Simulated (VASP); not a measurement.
Set up this calculation in VASP 6.6.1, as the native input.

```
Task                   : single point
Functional             : PBE
Potentials or basis    : VASP PAW PBE potentials, release 64 (W_sv, Cl, F)
Cutoff                 : 600 eV
k mesh                 : 3 × 3 × 3
Occupations            : gaussian, width 0.15 eV
Spin                   : no spin polarisation
Dipole correction      : no
Further INCAR settings : ALGO = Normal; EDIFF = 1e-06; NBANDS = 34
```

The structure of WCl3F2 lies in POSCAR:

```
WCl3F2
1.0
    3.2455189827      1.8738012573      2.9192542420
   -3.2455189827      1.8738012573      2.9192542420
    0.0000000000     -3.7476025177      2.9192542400
W Cl F
1 3 2
Direct
    0.5000000000      0.5000000000      0.5000000000
    0.0000000000      0.5000000000      0.5000000000
    0.5000000000      0.0000000000      0.5000000000
    0.5000000000      0.5000000000      0.0000000000
    0.8871251887      0.8871251887      0.8871251887
    0.1128748113      0.1128748113      0.1128748113
```

The cell was generated, and may not be a known phase.

One way to write it, as run:

INCAR

```
ALGO     = Normal         # electronic algorithm
EDIFF    = 1E-6           # SCF threshold, eV
ENCUT    = 600            # plane-wave cutoff, eV
GGA      = PE             # functional
GGA_COMPAT= F            
ISIF     = 2              # what is computed and relaxed
ISMEAR   = 0              # smearing method
LASPH    = T              # aspherical terms in the spheres
LCHARG   = T              # write CHGCAR
LELF     = T              # ELF
LREAL    = F              # projectors in reciprocal space
LVHAR    = T            
LWAVE    = F              # write WAVECAR
NBANDS   = 34             # bands
NELM     = 120            # most SCF steps
PREC     = Accurate       # precision mode
SIGMA    = 0.15           # smearing width, eV
```

KPOINTS

```
k-points
0
Gamma
  3 3 3
```

Potentials or basis: VASP PAW PBE potentials, release 64 (W_sv, Cl, F).

Launch:

```bash
$ cat potpaw_PBE.64/W_sv/POTCAR potpaw_PBE.64/Cl/POTCAR potpaw_PBE.64/F/POTCAR > POTCAR
$ mpirun -np 1 vasp_std > vasp.out
```

It gave:

* Pressure: -0.6 GPa
* Largest force: 0.036 eV/Å
* Band gap on the k mesh: zero (an odd number of electrons rules out a gap without spin polarisation)

Caveat: the k points lie up to 0.44 Å⁻¹ apart, too coarse for converged energies and pressures of a metal; spin-orbit coupling is left out, which moves the levels of the heavy elements; an odd number of electrons without spin polarisation forces a metal; a magnetic or distorted state may lie lower.

It took 36 s on 1 thread of Intel Xeon 8481C, with other jobs on the host, peak memory 0.26 GiB.
